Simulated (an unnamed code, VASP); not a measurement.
Mg2Zn3Te5: VASP beside the unnamed code

```xyz
10
Lattice="2.2266 1.2855 18.3038 -2.2266 1.2855 18.3038 0.0000 -2.5710 18.3038" Properties=species:S:1:pos:R:3 pbc="T T T"
Mg    0.0000    0.0000   33.0597
Mg    0.0000    0.0000   10.8997
Zn    0.0000    0.0000    0.1347
Zn    0.0000    0.0000   43.7967
Zn    0.0000    0.0000   21.9641
Te    0.0000    0.0000   35.8800
Te    0.0000    0.0000   13.7123
Te    0.0000    0.0000   46.4750
Te    0.0000    0.0000   24.6420
Te    0.0000    0.0000    2.8093
```

Alike in both runs: functional PBE; k mesh 6 × 6 × 6; occupations gaussian, width 0.02 eV; no spin polarisation.

The unnamed code relaxed the structure, and its values are those at the end. VASP's run is a single point on that final structure, the one shown.

```csv
,VASP,unnamed code
version,VASP 6.6.1,unnamed code
potentials or method,"VASP PAW PBE potentials, release 64 (Mg, Zn, Te)","scalar-relativistic, plane waves, PAW"
plane-wave cutoff (eV),550,420
valence electrons in the cell,70,136
```

```csv
,VASP,unnamed code,unnamed code less VASP
gap on the k mesh at the Fermi level (eV),1.26,1.27,+0.003
least direct gap on the mesh (eV),1.26,1.27,+0.003
pressure (GPa),0.0,0.0,-0.03
```

VASP's potentials hold 70 valence electrons a cell and the unnamed code's 136, so a difference there can come from the potentials and not from the codes.

Neither program's run includes spin-orbit coupling.

Run times:

- unnamed code: 181 s of wall time on 4 threads of an Intel Xeon at 2.5 GHz (Skylake/Cascade Lake), started by `dft run input.yaml --threads 4 --pin off --max-ram 8192MiB --backend cpu --events-out ev --progress --plain --runs-dir out`.

Each run was timed once on a shared host, so it is rough. The unnamed code's time covers its whole relaxation, of 4 steps. The unnamed code was a development build. These times show the scale of the cost.
